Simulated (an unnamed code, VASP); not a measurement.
Zr: VASP beside the unnamed code

```
CELL_PARAMETERS angstrom
0.00000 2.25500 2.18735
2.25500 0.00000 2.18735
2.25500 2.25500 0.00000
ATOMIC_POSITIONS crystal
Zr 0.00000 0.00000 0.00000
```

Change from the starting cell: strain -0.0300 x Voigt [0, 0, 1, 0, 0, 0], atoms carried along.

Alike in both runs: task single point; functional r2SCAN; k mesh 18 × 18 × 18; occupations gaussian, width 0.15 eV; no spin polarisation.

|  | VASP | unnamed code |
| --- | --- | --- |
| version | VASP 6.6.1 | unnamed code |
| potentials or method | VASP PAW PBE potentials, release 64 (Zr_sv) | scalar-relativistic, plane waves, PAW |
| plane-wave cutoff (eV) | 520 | 500 |
| valence electrons in the cell | 12 | 12 |

The unnamed code gave:

```
gap on the k mesh at the Fermi level (eV)                     : none
pressure (GPa)                                                : 4.5
traceless stress, the component that is largest in VASP (GPa) : 0.70
```

Task: Estimate VASP's values.

Result: gap on the k mesh at the Fermi level (eV): none; pressure (GPa): 4.6; traceless stress, the component that is largest in VASP (GPa): 0.71.

VASP's potentials were made for PBE, not for r2SCAN. A gap of «none» marks a metal or a gap that the smearing closes.
